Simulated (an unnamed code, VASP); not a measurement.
# CsGa2H2: VASP beside the unnamed code

```xyz
5
Lattice="2.3587 4.0854 0.0000 -2.3587 4.0854 0.0000 0.0000 0.0000 5.1034" Properties=species:S:1:pos:R:3 pbc="T T T"
H    -0.0002    2.7238    0.6287
H     0.0002    5.4471    4.4747
Cs    0.0000    0.0000    0.0000
Ga   -0.0002    2.7238    2.3884
Ga    0.0002    5.4471    2.7150
```

Alike in both runs: task single point; functional r2SCAN; k mesh 6 × 6 × 5; occupations tetrahedron; no spin polarisation.

|  | VASP | unnamed code |
| --- | --- | --- |
| version | VASP 6.6.1 | unnamed code |
| potentials or method | VASP PAW PBE potentials, release 64 (H, Cs_sv, Ga_d) | PAW plane waves |
| plane-wave cutoff (eV) | 550 | 500 |
| valence electrons in the cell | 37 | 37 |

|  | VASP | unnamed code | unnamed code less VASP |
| --- | --- | --- | --- |
| pressure (GPa) | 0.7 | 0.6 | -0.11 |
| rms of the force components (eV/Å) | 0.647 | 0.654 | +0.0079 |

VASP's potentials were made for PBE, not for r2SCAN. Atom by atom the forces differ by 0.011 eV/Å (rms over components). The unnamed code's warnings: band table not solved further, product built on unsolved table, structure snapped to symmetry, tetrahedron derivatives may miss energy slope.

Spin-orbit coupling is off throughout.
